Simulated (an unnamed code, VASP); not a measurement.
**CaO: VASP beside the unnamed code**

File INCAR:

```
SYSTEM = CaO
PREC     = Accurate       ! precision mode
ENCUT    = 600            ! plane-wave cutoff, eV
EDIFF    = 1E-7           ! SCF threshold, eV
ISMEAR   = 0              ! smearing method
SIGMA    = 0.02           ! smearing width, eV
LREAL    = .FALSE.        ! projectors in reciprocal space
LASPH    = .TRUE.         ! aspherical terms in the spheres
NELM     = 120            ! most SCF steps
ALGO     = Normal         ! electronic algorithm
ISIF     = 3              ! what is computed and relaxed
LWAVE    = .FALSE.        ! write WAVECAR
LCHARG   = .FALSE.        ! write CHGCAR
GGA      = PE             ! functional
IBRION   = 2              ! ionic algorithm
NSW      = 100            ! ionic steps
EDIFFG   = -0.002         ! ionic threshold
GGA_COMPAT= .FALSE.      
NELMIN   = 4
```

KPOINTS

```
regular mesh
0
G
  8 8 8
  0 0 0
```

The input POSCAR:

```
CaO
1.0
    0.0000000000      2.3900000000      2.3900000000
    2.3900000000      0.0000000000      2.3900000000
    2.3900000000      2.3900000000      0.0000000000
Ca O
1 1
Direct
    0.0000000000      0.0000000000      0.0000000000
    0.5000000000      0.5000000000      0.5000000000
```

Input for the unnamed code:

```yaml
crystal:
  lattice:
    - [0.0, 2.39, 2.39]
    - [2.39, 0.0, 2.39]
    - [2.39, 2.39, 0.0]
  atoms:
    - { symbol: Ca, position: [0.0, 0.0, 0.0] }
    - { symbol: O, position: [0.5, 0.5, 0.5] }
basis:
  ecutwfc: 420
kpoints:
  mp_grid: { grid: [8, 8, 8] }
hamiltonian:
  xc: pbe
  pseudopotentials: { kind: paw, paw: { folder: soft_1 } }
scf:
  occupations: { method: gaussian, width: 0.02 }
output:
  forces: true
  stress: true
  eigenvalues: true
relax:
  adjacent_minimum: "off"
  f_tol: 0.002
  max_steps: 80
  cell: { stress_tol: 0.02 }
```

Alike in both runs: task relaxation of cell and atoms; functional PBE; k mesh 8 × 8 × 8; occupations gaussian, width 0.02 eV; no spin polarisation.

|  | VASP | unnamed code |
| --- | --- | --- |
| version | VASP 6.6.1 | unnamed code |
| potentials or method | VASP PAW PBE potentials, release 64 (Ca_sv, O) | scalar-relativistic, plane waves, PAW |
| plane-wave cutoff (eV) | 600 | 420 |
| valence electrons in the cell | 16 | 16 |

```csv
,VASP,unnamed code,unnamed code less VASP
"gap on the k mesh at the Fermi level, each at its own relaxed structure (eV)",3.64,3.66,+0.016
relaxed volume (Å³/atom),14.15,14.09,-0.063
relaxed length of the cell vector where the two differ most in proportion (Å),3.421,3.416,-0.0051
```

Cost of the runs:

|  | VASP | unnamed code |
| --- | --- | --- |
| wall time | not given | 2.3 s |
| run on | 1 core | 4 threads |
| processor | Intel Xeon 8259CL | Arm Neoverse V1 |
| launch command | `mpirun -np 1 vasp_std > vasp.out` | `dft run input.yaml --threads 4 --pin off --max-ram 12288MiB --backend cpu --events-out ev --progress --plain --runs-dir out` |

Each run was timed once on a shared host, so it is rough. The unnamed code's time covers its whole relaxation, of 7 steps. The unnamed code was a development build. These times show the scale of the cost.
